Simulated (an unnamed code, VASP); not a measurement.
**One calculation of Ba2Al3C, two programs**

```xyz
6
Lattice="5.3943 0.0000 0.0000 -2.6972 4.6716 0.0000 0.0000 0.0000 6.7437" Properties=species:S:1:pos:R:3 pbc="T T T"
Ba    0.0000    3.1144    0.0000
Ba    2.6972    1.5572    0.0000
Al    2.6972    0.0000    3.3718
Al    1.3486    2.3358    3.3718
Al   -1.3486    2.3358    3.3718
C     0.0000    0.0000    0.0000
```

Alike in both runs: functional r2SCAN; k mesh 12 × 12 × 6; occupations gaussian, width 0.1 eV; no spin polarisation.

The unnamed code relaxed the structure, and its values are those at the end. VASP's run is a single point on that final structure, the one shown.

```csv
,VASP,unnamed code
version,VASP 6.6.1,unnamed code
potentials or method,"VASP PAW PBE potentials, release 64 (Ba_sv, Al, C)","scalar-relativistic, plane waves, PAW"
plane-wave cutoff (eV),520,500
valence electrons in the cell,33,33
```

The unnamed code gave:

| Quantity | Value |
| --- | --- |
| gap on the k mesh at the Fermi level (eV) | none |
| pressure (GPa) | 0.0 |

**Question.** What did VASP give for the same quantities?

**Answer.** gap on the k mesh at the Fermi level (eV): none; pressure (GPa): 0.6.

VASP's potentials were made for PBE, not for r2SCAN. A gap of «none» marks a metal or a gap that the smearing closes. With one functional, cell and mesh, what is left measures potentials, basis and numerics.

Neither program's run includes spin-orbit coupling.

Cost of the runs:

- unnamed code: 140 s of wall time on 1 thread of an Arm Neoverse V1, started by `dft run input.yaml --threads 1 --pin off --max-ram 2560MiB --backend cpu --events-out ev --progress --plain --runs-dir out`.

Each run was timed once on a shared host, so it is rough. The unnamed code's time covers its whole relaxation, of 3 steps. The unnamed code was a development build.
